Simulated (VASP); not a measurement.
Write the native input for VASP 6.6.1 that does the following.

```yaml
Task: relaxation of cell and atoms
Functional: PBEsol
Potentials_or_basis: VASP PAW PBE potentials, release 64 (Te, Mo_sv)
Cutoff: 500 eV
k_mesh: 6 × 6 × 6
Occupations: fermi-dirac, width 0.03 eV
Spin: no spin polarisation
Dipole_correction: no
Further_INCAR_settings: ALGO = Normal; EDIFF = 1e-07; IBRION = 2; EDIFFG = -0.01; NSW = 100; ISIF = 3
```

The structure of Te2Mo lies in POSCAR:

```
Te2Mo
1.0
    0.0000000000      3.4290486400      3.4290486400
    3.4290486400      0.0000000000      3.4290486400
    3.4290486400      3.4290486400      0.0000000000
Te Mo
2 1
Direct
    0.7500000000      0.7500000000      0.7500000000
    0.2500000000      0.2500000000      0.2500000000
    0.0000000000      0.0000000000      0.0000000000
```

One way to write it, as run:

INCAR

```
ALGO = Normal
EDIFF = 1E-7
EDIFFG = -0.01
ENCUT = 500
GGA = PS
GGA_COMPAT = False
IBRION = 2
ISIF = 3
ISMEAR = -1
LASPH = True
LCHARG = False
LREAL = False
LWAVE = False
NELM = 120
NELMIN = 4
NSW = 100
PREC = Accurate
SIGMA = 0.03
```

KPOINTS

```
k-points
0
Gamma
  6 6 6
```

Potentials or basis: VASP PAW PBE potentials, release 64 (Te, Mo_sv).

Launch:

```sh
$ cat potpaw_PBE.64/Te/POTCAR potpaw_PBE.64/Mo_sv/POTCAR > POTCAR
$ mpirun -np 1 vasp_std > vasp.out
```

Results of the run:

```json
{"Relaxed volume": "23.48 Å³/atom", "Relaxed cell": "a = 4.636 Å, b = 4.636 Å, c = 4.636 Å, α = 60.00°, β = 60.00°, γ = 60.00°", "Space group after relaxing (to 0.1 Å)": "Fm-3m (No. 225)", "Energy gained by relaxing": "126.6 meV/atom", "Ionic steps": "4", "Pressure after relaxing": "0.0 GPa", "Band gap on the k mesh": "zero (bands 13 and 14 overlap by 1.00 eV)"}
```

Caveat: the PAW data sets were made with another functional, which shifts forces and pressure a little; spin-orbit coupling is left out, which moves the levels of the heavy elements.

It took 96 s on 1 thread of AMD EPYC (Zen 3), with other jobs on the host, peak memory 0.2 GiB.
